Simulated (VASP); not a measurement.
Write the native input for VASP 6.6.1 that does the following.

| Item | Value |
| --- | --- |
| Task | single point |
| Functional | PBEsol |
| Potentials or basis | VASP PAW PBE potentials, release 64 (Si, N) |
| Cutoff | 600 eV |
| k mesh | 3 × 3 × 4 |
| Occupations | gaussian, width 0.1 eV |
| Spin | no spin polarisation |
| Dipole correction | no |
| Further INCAR settings | ALGO = Normal; EDIFF = 1e-06; NBANDS = 84 |

The structure of Si3N4 lies in POSCAR:

```
Si3N4
1.0
    7.7650000000      0.0000000000      0.0000000000
   -3.8825000000      6.7246872604      0.0000000000
    0.0000000000      0.0000000000      5.6275000000
Si N
12 16
Direct
    0.5106000000      0.0815000000      0.1904000000
    0.9185000000      0.4291000000      0.1904000000
    0.5709000000      0.4894000000      0.1904000000
    0.0815000000      0.5106000000      0.6904000000
    0.4291000000      0.9185000000      0.6904000000
    0.4894000000      0.5709000000      0.6904000000
    0.1658000000      0.2520000000      0.9832000000
    0.7480000000      0.9138000000      0.9832000000
    0.0862000000      0.8342000000      0.9832000000
    0.2520000000      0.1658000000      0.4832000000
    0.9138000000      0.7480000000      0.4832000000
    0.8342000000      0.0862000000      0.4832000000
    0.0000000000      0.0000000000      0.9710000000
    0.0000000000      0.0000000000      0.4710000000
    0.3333333333      0.6666666667      0.6340000000
    0.6666666667      0.3333333333      0.1340000000
    0.3488000000      0.9617000000      0.9780000000
    0.0383000000      0.3871000000      0.9780000000
    0.6129000000      0.6512000000      0.9780000000
    0.9617000000      0.3488000000      0.4780000000
    0.3871000000      0.0383000000      0.4780000000
    0.6512000000      0.6129000000      0.4780000000
    0.3092000000      0.3546000000      0.2300000000
    0.6454000000      0.9546000000      0.2300000000
    0.0454000000      0.6908000000      0.2300000000
    0.3546000000      0.3092000000      0.7300000000
    0.9546000000      0.6454000000      0.7300000000
    0.6908000000      0.0454000000      0.7300000000
```

One way to write it, as run:

INCAR

```
SYSTEM = Si3N4
ALGO     = Normal         ! electronic algorithm
EDIFF    = 1E-6           ! SCF threshold, eV
ENCUT    = 600            ! plane-wave cutoff, eV
GGA      = PS             ! functional
GGA_COMPAT= .FALSE.      
ISIF     = 2              ! what is computed and relaxed
ISMEAR   = 0              ! smearing method
LASPH    = .TRUE.         ! aspherical terms in the spheres
LCHARG   = .FALSE.        ! write CHGCAR
LREAL    = .FALSE.        ! projectors in reciprocal space
LWAVE    = .FALSE.        ! write WAVECAR
NBANDS   = 84             ! bands
NELM     = 120            ! most SCF steps
PREC     = Accurate       ! precision mode
SIGMA    = 0.1            ! smearing width, eV
```

KPOINTS

```
k-points
0
G
  3 3 4
  0 0 0
```

Potentials or basis: VASP PAW PBE potentials, release 64 (Si, N).

Command:

```console
$ cat potpaw_PBE.64/Si/POTCAR potpaw_PBE.64/N/POTCAR > POTCAR
$ mpirun -np 1 vasp_std > vasp.out
```

Results of the run:

```yaml
Pressure: -1.8 GPa
Largest_force: 4.399 eV/Å
Band_gap_on_the_k_mesh: 4.05 eV
```

Caveat: the PAW data sets were made with another functional, which shifts forces and pressure a little; an odd mesh through Γ misses points on the zone boundary, where band edges can lie.

Run time: 9.8 min on 1 thread of Intel(R) Xeon(R) Platinum 8259CL CPU @ 2.50GHz (Skylake/Cascade Lake), with other jobs on the host, peak memory 0.56 GiB.
